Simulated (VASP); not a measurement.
The system is CdTe.

```xyz
2
Lattice="0.0000 3.2821 3.2821 3.2821 0.0000 3.2821 3.2821 3.2821 0.0000" Properties=species:S:1:pos:R:3 pbc="T T T"
Cd    0.0000    0.0000    0.0000
Te    1.6411    1.6411    1.6411
```

```yaml
Program: VASP 6.6.1
Task: relaxation of cell and atoms
Functional: LDA
Potentials_or_basis: VASP PAW LDA potentials, release 64 (Cd, Te)
Cutoff: 500 eV
k_mesh: 10 × 10 × 10
Occupations: gaussian, width 0.02 eV
Spin: no spin polarisation
```

At the start: pressure -2.6 GPa; volume 35.36 Å³/atom.

How do energy, volume and symmetry change on relaxing?

Over 3 steps the energy falls by 19.5 meV/atom and the volume is 33.09 Å³/atom (-6.4 %); space group F-43m (No. 216, to 0.1 Å) before and after.

Step by step:
```
step  energy change (eV)  largest force (eV/Å)  pressure (GPa)  volume (Å³)
   1              0.0000                0.0000           -2.60        70.71
   2             -0.0359                0.0000            0.87        64.99
   3             -0.0391                0.0000            0.00        66.18
```

Final structure:
```
CELL_PARAMETERS angstrom
0.00000 3.21048 3.21048
3.21048 0.00000 3.21048
3.21048 3.21048 0.00000
ATOMIC_POSITIONS crystal
Cd 0.00000 0.00000 0.00000
Te 0.25000 0.25000 0.25000
```

The LDA cell relaxation behind this (2 atoms in its input) needed 1.8 min of wall time on one MPI rank of Intel Xeon 8481C. Launch command: `mpirun -np 1 vasp_std > vasp.out`. The host was shared with other jobs, which can slow a run.
